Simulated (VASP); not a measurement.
**CaO: single point with HSE06**

CaO:

```
CELL_PARAMETERS angstrom
0.00000 2.39755 2.38556
2.39755 0.00000 2.38556
2.39755 2.39755 0.00000
ATOMIC_POSITIONS crystal
Ca 0.00000 0.00000 0.00000
O 0.50000 0.50000 0.50000
```

This cell differs from its parent crystal: uniaxial z strain -0.5%.

```json
{"Program": "VASP 6.6.1", "Task": "single point", "Functional": "HSE06", "Potentials or basis": "VASP PAW PBE potentials, release 64 (Ca_sv, O)", "Cutoff": "520 eV", "k mesh": "6 × 6 × 6", "Occupations": "gaussian, width 0.01 eV", "Spin": "no spin polarisation"}
```

The pressure is 1.6 GPa and the band gap on the k mesh is 5.28 eV (least direct gap 5.71 eV).

Stress tensor (GPa, compression positive):
```
1.27 0.00 0.00
0.00 1.27 0.00
0.00 0.00 2.15
```

Levels at points of the mesh, in eV from the valence-band top:
```tsv
k point	band 5	band 6	band 7	band 8	band 9	band 10	band 11	band 12
(0.00, 0.00, 0.00)	-17.07	-0.01	-0.01	0.00	6.32	8.20	8.20	8.24
(0.50, 0.00, 0.00)	-15.60	-2.85	-1.29	-1.29	9.10	10.16	10.66	10.66
(0.50, 0.50, 0.00)	-16.81	-1.42	-0.43	-0.43	5.28	10.24	11.21	12.02
(0.50, 0.00, 0.50)	-16.81	-1.45	-0.42	-0.42	5.29	10.23	11.21	12.00
```

Wall time 94 min on 1 thread of Intel Xeon 8259CL, on a shared host, peak memory 0.28 GiB.

Caveat: the cell differs from its parent crystal (uniaxial z strain -0.5%); the PAW data sets were made with another functional, which shifts forces and pressure a little. A k mesh can miss the band edges.
